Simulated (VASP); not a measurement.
# Mg (I4/mmm) in VASP: further runs

Mg is run at these levels: LDA; tasks: electric field gradients.

Program: VASP 6.6.1. These are calculated values, not measurements. Logs are shortened: lines on timing, memory, paths and dates and some standing lists are left out, and cuts for length are marked.

### 1 The cell of the first run

The structure is tetragonal, space group I4/mmm (No. 139). The conventional cell has a = 3.142 Å, b = 3.142 Å, c = 4.489 Å, α = 90.00°, β = 90.00°, γ = 90.00°. Mg (site symmetry 4/mmm) has 12 Mg at 3.14 to 3.16 Å within 4.1 Å.

This isn't the form of Mg at room conditions, which is hcp.

### 2 Electric field gradients, LDA (equal xx and yy strain of -1 %)

Contents of INCAR:

```
SYSTEM = Mg
  PREC = Accurate
  ENCUT = 520
  EDIFF = 1E-8
  ISMEAR = -1
  SIGMA = 0.03
  LREAL = .FALSE.
  LASPH = .TRUE.
  NELM = 120
  ALGO = Normal
  ISIF = 2
  LWAVE = .FALSE.
  LCHARG = .FALSE.
  LEFG = .TRUE.
  NBANDS = 7
  GGA_COMPAT = .FALSE.
```

Contents of KPOINTS:

```
Automatic mesh
0
G
  16 16 16
  0 0 0
```

Contents of POSCAR:

```
Mg
1.0
    0.0000000000      2.2218134400      2.2442560000
    2.2218134400      0.0000000000      2.2442560000
    2.2218134400      2.2218134400      0.0000000000
Mg
1
Direct
    0.0000000000      0.0000000000      0.0000000000
```

Potentials or basis: VASP PAW LDA potentials, release 64 (Mg).

Run with:

```console
$ cat potpaw_LDA.64/Mg/POTCAR > POTCAR
$ mpirun -np 1 vasp_std > vasp.out
```

OUTCAR:

```text
SYSTEM = Mg
   PREC = Accurate
   ENCUT = 520
   EDIFF = 1E-8
   ISMEAR = -1
   LREAL = .FALSE.
   LASPH = .TRUE.
   NELM = 120
   ISIF = 2

 ion  position               nearest neighbor table
   1  0.000  0.000  0.000-

  LATTYP: Found a body centered tetragonal cell.
 ALAT       =     3.1421186999
 C/A-ratio  =     1.4284985479

  Lattice vectors:

 A1 = (  -2.2218134400,   0.0000000000,   2.2442560000)
 A2 = (   2.2218134400,   0.0000000000,   2.2442560000)
 A3 = (   0.0000000000,   2.2218134400,  -2.2442560000)

Analysis of symmetry for initial positions (statically):
=====================================================================
 Subroutine PRICEL returns:
 Original cell was already a primitive cell.

 Routine SETGRP: Setting up the symmetry group for a
 body centered tetragonal supercell.

 Subroutine GETGRP returns: Found 16 space group operations
 (whereof 16 operations were pure point group operations)
 out of a pool of 16 trial point group operations.

The static configuration has the point symmetry D_4h.

Analysis of symmetry for dynamics (positions and initial velocities):
=====================================================================
 Subroutine PRICEL returns:
 Original cell was already a primitive cell.

 Routine SETGRP: Setting up the symmetry group for a
 body centered tetragonal supercell.

 Subroutine GETGRP returns: Found 16 space group operations
 (whereof 16 operations were pure point group operations)
 out of a pool of 16 trial point group operations.

The dynamic configuration has the point symmetry D_4h.

 Subroutine INISYM returns: Found 16 space group operations
 (whereof 16 operations are pure point group operations),
 and found     1 'primitive' translations

----------------------------------------------------------------------------------------

                                     Primitive cell

  volume of cell :      22.1573

  direct lattice vectors                    reciprocal lattice vectors
     0.000000000  2.221813440  2.244256000    -0.225041397  0.225041397  0.222790983
     2.221813440  0.000000000  2.244256000     0.225041397 -0.225041397  0.222790983
     2.221813440  2.221813440  0.000000000     0.225041397  0.225041397 -0.222790983

  length of vectors
     3.158027859  3.158027859  3.142118700     0.388488201  0.388488201  0.388488201

  position of ions in fractional coordinates (direct lattice)
     0.000000000  0.000000000  0.000000000

  ion indices of the primitive-cell ions
   primitive index   ion index
                 1           1

----------------------------------------------------------------------------------------

 KPOINTS: Automatic mesh

Automatic generation of k-mesh.
 Grid dimensions read from file:
 generate k-points for:   16   16   16

 Generating k-lattice:

  Cartesian coordinates                     Fractional coordinates (reciprocal lattice)
    -0.014065087  0.014065087  0.013924436     0.062500000  0.000000000  0.000000000
     0.014065087 -0.014065087  0.013924436     0.000000000  0.062500000  0.000000000
     0.014065087  0.014065087 -0.013924436     0.000000000  0.000000000  0.062500000

  Length of vectors
     0.024280513  0.024280513  0.024280513

  Shift w.r.t. Gamma in fractional coordinates (k-lattice)
     0.000000000  0.000000000  0.000000000

 Subroutine IBZKPT returns following result:
 ===========================================

 Found    349 irreducible k-points:

 Following reciprocal coordinates:
            Coordinates               Weight
  0.000000  0.000000  0.000000      1.000000
  0.062500 -0.000000  0.000000      8.000000
  0.125000 -0.000000  0.000000      8.000000
  0.187500 -0.000000  0.000000      8.000000
  0.250000 -0.000000  0.000000      8.000000
  0.312500  0.000000  0.000000      8.000000
[... 16 lines left out ...]
 -0.125000  0.062500  0.000000      8.000000
 -0.062500  0.062500  0.000000      4.000000
 [... further k-points ...]
   k-points           NKPTS =    349   k-points in BZ     NKDIM =    349   number of bands    NBANDS=      7
   number of dos      NEDOS =    301   number of ions     NIONS =      1
   total plane-waves  NPLWV =  13824
   dimension x,y,z NGX =    24 NGY =   24 NGZ =   24
   dimension x,y,z NGXF=    48 NGYF=   48 NGZF=   48
   ions per type =               1
   NGX,Y,Z   is equivalent  to a cutoff of  12.63, 12.63, 12.70 a.u.
   NGXF,Y,Z  is equivalent  to a cutoff of  25.27, 25.27, 25.40 a.u.
 SYSTEM =  Mg
   PREC   = accura    normal or accurate (medium, high low for compatibility)
   ISTART =      0    job   : 0-new  1-cont  2-samecut
   ICHARG =      2    charge: 1-file 2-atom 10-const
   ISPIN  =      1    spin polarized calculation?
   LNONCOLLINEAR =      F non collinear calculations
   LSORBIT =      F    spin-orbit coupling
   LASPH  =      T    aspherical Exc in radial PAW
   ENCUT  =  520.0 eV  38.22 Ry    6.18 a.u.   5.87  5.87  5.84*2*pi/ulx,y,z
   NELM   =    120;   NELMIN=  2; NELMDL= -5     # of ELM steps
   EDIFF  = 0.1E-07   stopping-criterion for ELM
   LREAL  =      F    real-space projection
   EDIFFG = 0.1E-06   stopping-criterion for IOM
   NSW    =      0    number of steps for IOM
   IBRION =     -1    ionic relax: 0-MD 1-quasi-New 2-CG
   NFREE  =      0    steps in history (QN), initial steepest desc. (CG)
   ISIF   =      2    stress and relaxation
   ISYM   =      2    0-nonsym 1-usesym 2-fastsym
   POTIM  = 0.5000    time-step for ionic-motion
   TEBEG  =    0.0;   TEEND  =   0.0 temperature during run
   PSTRESS=    0.0 pullay stress
   NELECT =       2.0000    total number of electrons
   NUPDOWN=      -1.0000    fix difference up-down
   EMIN   =  10.00;   EMAX   =-10.00  energy-range for DOS
   EFERMI =   0.00;   METHOD = LEGACY
   ISMEAR =    -1;   SIGMA  =   0.03  broadening in eV -4-tet -1-fermi 0-gaus
   EFERMI_NEDOS =   21; number of points for ismear=-14 and -15
   IALGO  =     38    algorithm
   IMIX   =      4    mixing-type and parameters
     AMIX     =   0.40;   BMIX     =  1.00
     AMIX_MAG =   1.60;   BMIX_MAG =  1.00
  volume/ion in A,a.u.               =      22.16       149.53
  Fermi-wavevector in a.u.,A,eV,Ry     =   0.734366  1.387750  7.337524  0.539293
  Thomas-Fermi vector in A             =   1.827301
   LORBIT       =      0    0 simple, 1 ext, 2 COOP (PROOUT), +10 PAW based schemes
   GGA     = CA    functional components
   LHFCALC =     F    Hartree Fock is set to
   AEXX    =    0.0000 exact exchange contribution
   IVDW    =     0    specifies the selected vdW correction
   LEPSILON=     F    determine dielectric tensor
   LRPA    =     F    only Hartree local field effects (RPA)
 non-spin polarized calculation
  energy-cutoff  :      520.00
  volume of cell :       22.16
 maximum number of plane-waves:       612
   NGX = 11   NGY = 11   NGZ = 11

 number of electron       2.0000000 magnetization

 Free energy of the ion-electron system (eV)
  ---------------------------------------------------
  ext. energy  EPLUGINS =         0.00000000
  ---------------------------------------------------
  free energy    TOTEN  =        -1.79377064 eV

  energy without entropy =       -1.79220935  energy(sigma->0) =       -1.79298999

 E-fermi :   2.6308     XC(G=0):  -8.7950

 val. band max:        2.6284636750   @ k =  -0.3125   0.3750   0.2500
 cond. band min:       2.6656387122   @ k =  -0.3750   0.1250   0.4375
 fundamental gap:      0.0371750372
 Fermi energy:         2.6308234908

 k-point     1 :       0.0000    0.0000    0.0000
  band No.  band energies     occupation
      1      -4.4180      2.00000
      2      15.1159      0.00000
      3      15.1926      0.00000
      4      15.1926      0.00000
      5      17.1478      0.00000
      6      17.1478      0.00000
      7      17.1723      0.00000

 k-point     2 :       0.0625   -0.0000    0.0000
  band No.  band energies     occupation
      1      -4.3292      2.00000
      2      13.7738      0.00000
      3      14.9336      0.00000
      4      14.9912      0.00000
      5      17.2504      0.00000
      6      17.4972      0.00000
      7      17.5206      0.00000

 k-point     3 :       0.1250   -0.0000    0.0000
  band No.  band energies     occupation
      1      -4.0632      2.00000
      2      11.7004      0.00000
      3      14.5436      0.00000
      4      14.6179      0.00000
      5      17.0031      0.00000
      6      18.3108      0.00000
      7      18.3457      0.00000

 k-point     4 :       0.1875   -0.0000    0.0000
  band No.  band energies     occupation
      1      -3.6215      2.00000
      2       9.6399      0.00000
      3      14.1912      0.00000
      4      14.2854      0.00000
      5      16.7102      0.00000
      6      18.1509      0.00000
      7      18.4608      0.00000

 k-point     5 :       0.2500   -0.0000    0.0000
  band No.  band energies     occupation
      1      -3.0068      2.00000
      2       7.6748      0.00000
      3      13.9421      0.00000
      4      14.0575      0.00000
      5      16.4791      0.00000
      6      17.1479      0.00000
      7      17.4351      0.00000

 k-point     6 :       0.3125    0.0000    0.0000
  band No.  band energies     occupation
      1      -2.2224      2.00000
      2       5.8310      0.00000
      3      13.8146      0.00000
      4      13.9516      0.00000
      5      16.2397      0.00000
      6      16.3968      0.00000
      7      16.5387      0.00000

 k-point     7 :       0.3750   -0.0000    0.0000
  band No.  band energies     occupation
      1      -1.2730      2.00000
      2       4.1218      0.00000
      3      13.8089      0.00000
      4      13.9676      0.00000
      5      15.5450      0.00000
      6      15.7988      0.00000
      7      16.3815      0.00000
[... 121 lines left out ...]
 k-point    20 :      -0.3125    0.0625    0.0000
  band No.  band energies     occupation
      1      -1.8395      2.00000
      2       5.2980      0.00000
      3      12.1352      0.00000
      4      14.8356      0.00000
      5      15.4959      0.00000
      6      16.3289      0.00000
      7      17.1992      0.00000

 k-point    21 :      -0.2500    0.0625    0.0000
  band No.  band energies     occupation
      1      -2.6802      2.00000
      2       7.0910      0.00000
      3      12.2362      0.00000
      4      15.0696      0.00000
      5      16.1588      0.00000
      6      17.0077      0.00000
      7      17.4174      0.00000

 k-point    22 :      -0.1875    0.0625    0.0000
  band No.  band energies     occupation
      1      -3.3529      2.00000
      2       9.0032      0.00000
      3      12.4859      0.00000
      4      15.2489      0.00000
      5      17.1286      0.00000
      6      17.2929      0.00000
      7      18.2569      0.00000

 k-point    23 :      -0.1250    0.0625    0.0000
  band No.  band energies     occupation
      1      -3.8536      2.00000
      2      10.9955      0.00000
      3      12.8947      0.00000
      4      15.4361      0.00000
      5      17.5232      0.00000
      6      17.8508      0.00000
      7      18.2613      0.00000

 k-point    24 :      -0.0625    0.0625    0.0000
  band No.  band energies     occupation
      1      -4.1797      2.00000
      2      12.8412      0.00000
      3      13.6070      0.00000
      4      15.4238      0.00000
      5      17.3170      0.00000
      6      17.5885      0.00000
      7      18.1376      0.00000

 [... further k-points ...]

------------------------ aborting loop because EDIFF is reached ----------------------------------------

  FORCE on cell =-STRESS in cart. coord.  units (eV):
  Direction    XX          YY          ZZ          XY          YZ          ZX
  --------------------------------------------------------------------------------------
  -------------------------------------------------------------------------------------
  Total       -0.1417233     -0.1417233     -0.1173222      0.0000000      0.0000000      0.0000000
  in kB      -10.2478889    -10.2478889     -8.4834654      0.0000000      0.0000000      0.0000000
  external PRESSURE =      -9.6597477 kB  Pullay stress =       0.0000000 kB

 VOLUME and BASIS-vectors are now :
 -----------------------------------------------------------------------------
  energy-cutoff  :      520.00
  volume of cell :       22.16
      direct lattice vectors                 reciprocal lattice vectors
     0.000000000  2.221813440  2.244256000    -0.225041397  0.225041397  0.222790983
     2.221813440  0.000000000  2.244256000     0.225041397 -0.225041397  0.222790983
     2.221813440  2.221813440  0.000000000     0.225041397  0.225041397 -0.222790983

 POSITION                                       TOTAL-FORCE (eV/Angst)
 -----------------------------------------------------------------------------------
      0.00000      0.00000      0.00000        -0.000000      0.000000      0.000000
 -----------------------------------------------------------------------------------
    total drift:                               -0.000000      0.000000      0.000000

  FREE ENERGIE OF THE ION-ELECTRON SYSTEM (eV)
  ---------------------------------------------------
  free  energy   TOTEN  =        -1.7937706367 eV

  energy  without entropy=       -1.7922093509  energy(sigma->0) =       -1.79298999

 Electric field gradients (V/A^2)
---------------------------------------------------------------------
 ion       V_xx      V_yy      V_zz      V_xy      V_xz      V_yz
---------------------------------------------------------------------
   1       0.269     0.269    -0.537     0.000     0.000     0.000
---------------------------------------------------------------------

 Electric field gradients after diagonalization (V/A^2)
 (convention: |V_zz| > |V_xx| > |V_yy|)
----------------------------------------------------------------------
 ion       V_xx      V_yy      V_zz     asymmetry (V_yy - V_xx)/ V_zz
----------------------------------------------------------------------
   1       0.269     0.269    -0.537       0.000
----------------------------------------------------------------------

           NMR quadrupolar parameters

 Cq : quadrupolar parameter    Cq=e*Q*V_zz/h
 eta: asymmetry parameters     (V_yy - V_xx)/ V_zz
 Q  : nuclear electric quadrupole moment in mb (millibarn)
----------------------------------------------------------------------
 ion       Cq(MHz)       eta       Q (mb)
----------------------------------------------------------------------
   1      -0.001       0.000       1.000
----------------------------------------------------------------------
```

It took 14 s on 1 thread of Intel Xeon 8481C, shared host; peak memory 0.17 GiB.

Results:

```
Free energy                             : -1.7938 eV
Pressure                                : -1.0 GPa
Band gap on the k mesh                  : zero (bands 1 and 2 overlap by 2.81 eV)
Largest electric field gradient by atom : Mg -0.5 V/Å²
```

Electric field gradients, principal values (V/Å²):
```tsv
atom	least	middle	greatest (by size)
1 Mg	0.269	0.269	-0.537
```

Caveat: the cell differs from its parent crystal (equal xx and yy strain of -1 %); without QUAD_EFG the Cq values of the log hold for a quadrupole moment of 1 mb, not for the nuclei.

### 3 Electric field gradients, LDA (equal xx and yy strain of +1 %)

Contents of INCAR:

```
SYSTEM = Mg
  PREC = Accurate
  ENCUT = 520
  EDIFF = 1E-8
  ISMEAR = -1
  SIGMA = 0.03
  LREAL = .False.
  LASPH = .True.
  NELM = 120
  ALGO = Normal
  ISIF = 2
  LWAVE = .False.
  LCHARG = .False.
  GGA = CA
  LEFG = .True.
  NBANDS = 7
  GGA_COMPAT = .False.
```

Contents of KPOINTS:

```
Automatic mesh
0
Gamma
  16 16 16
  0 0 0
```

Contents of POSCAR:

```
Mg
1.0
    0.0000000000      2.2666985600      2.2442560000
    2.2666985600      0.0000000000      2.2442560000
    2.2666985600      2.2666985600      0.0000000000
Mg
1
Direct
    0.0000000000      0.0000000000      0.0000000000
```

Potentials or basis: VASP PAW LDA potentials, release 64 (Mg).

Run with:

```console
$ cat potpaw_LDA.64/Mg/POTCAR > POTCAR
$ mpirun -np 1 vasp_std > vasp.out
```

OUTCAR:

```text
SYSTEM = Mg
   PREC = Accurate
   ENCUT = 520
   EDIFF = 1E-8
   ISMEAR = -1
   LREAL = .False.
   LASPH = .True.
   NELM = 120
   ISIF = 2
   GGA = CA

 ion  position               nearest neighbor table
   1  0.000  0.000  0.000-

  LATTYP: Found a body centered tetragonal cell.
 ALAT       =     3.2055958454
 C/A-ratio  =     1.4002114479

  Lattice vectors:

 A1 = (   0.0000000000,  -2.2666985600,  -2.2442560000)
 A2 = (   0.0000000000,   2.2666985600,  -2.2442560000)
 A3 = (   2.2666985600,   0.0000000000,   2.2442560000)
[... 444 lines left out ...]
    total drift:                               -0.000000      0.000000      0.000000

  FREE ENERGIE OF THE ION-ELECTRON SYSTEM (eV)
  ---------------------------------------------------
  free  energy   TOTEN  =        -1.7844561426 eV

  energy  without entropy=       -1.7829386790  energy(sigma->0) =       -1.78369741

 Electric field gradients (V/A^2)
---------------------------------------------------------------------
 ion       V_xx      V_yy      V_zz      V_xy      V_xz      V_yz
---------------------------------------------------------------------
   1      -0.268    -0.268     0.535    -0.000    -0.000    -0.000
---------------------------------------------------------------------

 Electric field gradients after diagonalization (V/A^2)
 (convention: |V_zz| > |V_xx| > |V_yy|)
----------------------------------------------------------------------
 ion       V_xx      V_yy      V_zz     asymmetry (V_yy - V_xx)/ V_zz
----------------------------------------------------------------------
   1      -0.268    -0.268     0.535       0.000
----------------------------------------------------------------------

           NMR quadrupolar parameters

 Cq : quadrupolar parameter    Cq=e*Q*V_zz/h
 eta: asymmetry parameters     (V_yy - V_xx)/ V_zz
 Q  : nuclear electric quadrupole moment in mb (millibarn)
----------------------------------------------------------------------
 ion       Cq(MHz)       eta       Q (mb)
----------------------------------------------------------------------
   1       0.001       0.000       1.000
----------------------------------------------------------------------
```

OSZICAR:

```text
N       E                     dE             d eps       ncg     rms          rms(c)
DAV:   1    -0.112873524900E+01   -0.11287E+01   -0.78911E+02  5306   0.192E+02
DAV:   2    -0.179205033886E+01   -0.66332E+00   -0.62673E+00  6223   0.110E+01
DAV:   3    -0.179485900929E+01   -0.28087E-02   -0.28082E-02  6818   0.780E-01
DAV:   4    -0.179486199981E+01   -0.29905E-05   -0.29905E-05  7056   0.190E-02
DAV:   5    -0.179486200204E+01   -0.22245E-08   -0.25109E-08  6699   0.366E-04    0.642E-01
DAV:   6    -0.178902709834E+01    0.58349E-02   -0.54208E-04  6412   0.101E-01    0.407E-01
DAV:   7    -0.178445932440E+01    0.45678E-02   -0.18689E-03  6041   0.185E-01    0.218E-02
DAV:   8    -0.178445651489E+01    0.28095E-05   -0.89843E-06  7434   0.160E-02    0.471E-03
DAV:   9    -0.178445614315E+01    0.37174E-06   -0.22699E-07  6720   0.197E-03    0.572E-04
DAV:  10    -0.178445614255E+01    0.60044E-09   -0.13339E-09  6902   0.209E-04
   1 F= -.17844561E+01 E0= -.17836974E+01  d E =-.151746E-02
```

stdout:

```text
POSCAR found type information on POSCAR Mg
 POSCAR found :  1 types and       1 ions
 scaLAPACK will be used
 LDA part: xc-table for (Slater(with rela. corr.)+CA(PZ))
 , standard interpolation
 POSCAR, INCAR and KPOINTS ok, starting setup
 FFT: planning ... GRIDC
 FFT: planning ... GRID_SOFT
 FFT: planning ... GRID
 WAVECAR not read
 entering main loop
ion   1
```

Run time: 13 s. Hardware: 1 thread of Intel Xeon 8481C, shared host; peak memory 0.17 GiB.

What came out:

| Quantity | Value |
| --- | --- |
| Free energy | -1.7845 eV |
| Pressure | -2.3 GPa |
| Band gap on the k mesh | zero (bands 1 and 2 overlap by 2.75 eV) |
| Largest electric field gradient by atom | Mg +0.5 V/Å² |

Electric field gradients, principal values (V/Å²):
```tsv
atom	least	middle	greatest (by size)
1 Mg	-0.268	-0.268	0.535
```

Caveat: the cell differs from its parent crystal (equal xx and yy strain of +1 %); without QUAD_EFG the Cq values of the log hold for a quadrupole moment of 1 mb, not for the nuclei.

[end of part 1 of 2]

The gap in the log of VASP goes by the Fermi energy; the results here count the filled bands.